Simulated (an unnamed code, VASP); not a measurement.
One calculation of TiAl3H, two programs

```
CELL_PARAMETERS angstrom
5.01332 0.00000 0.00000
2.16500 4.52174 0.00000
0.00000 0.00000 22.06772
ATOMIC_POSITIONS crystal
Al 0.50000 0.00000 0.18126
Al 0.00000 0.50000 0.18126
Al 0.00000 0.00000 0.24180
Al 0.00000 0.50000 0.30612
Al 0.50000 0.00000 0.30612
Al 0.50000 0.50000 0.36559
Ti 0.50000 0.50000 0.24180
Ti 0.00000 0.00000 0.36244
H 0.00000 0.81559 0.42948
H 0.00000 0.18441 0.42948
```

Alike in both runs: task single point; functional LDA; k mesh 6 × 6 × 1; occupations gaussian, width 0.1 eV; no spin polarisation.

```csv
,VASP,unnamed code
version,VASP 6.6.1,unnamed code
potentials or method,"VASP PAW LDA potentials, release 64 (Al, Ti_sv, H)","scalar-relativistic, plane waves, PAW"
plane-wave cutoff (eV),520,420
valence electrons in the cell,44,44
```

VASP gave:

| Quantity | Value |
| --- | --- |
| gap on the k mesh at the Fermi level (eV) | none |
| rms of the force components (eV/Å) | 0.316 |
| work function, face that differs most (eV) | 4.41 |

Task: Estimate the unnamed code's values.

Result: gap on the k mesh at the Fermi level (eV): none; rms of the force components (eV/Å): 0.316; work function, face that differs most (eV): 4.40.

The unnamed code warns that its potentials were made for another functional, while VASP's fit it. LDA's correlation is that of Perdew and Zunger in VASP and of Perdew and Wang (1992) in the unnamed code. A gap of «none» marks a metal or a gap that the smearing closes.

Cost of the runs:

|  | VASP | unnamed code |
| --- | --- | --- |
| wall time | not given | 32 s |
| run on | 1 core | 1 thread |
| processor | AMD EPYC 9R45 (Zen 5) | Arm Neoverse V1 |
| launch command | `mpirun -np 1 vasp_std > vasp.out` | `dft run input.yaml --threads 1 --pin off --max-ram 3072MiB --backend cpu --events-out ev --progress --plain --runs-dir out` |

Each run was timed once on a shared host, so it is rough. A time includes anything else that the run computed. The unnamed code was a development build. These times show the scale of the cost.
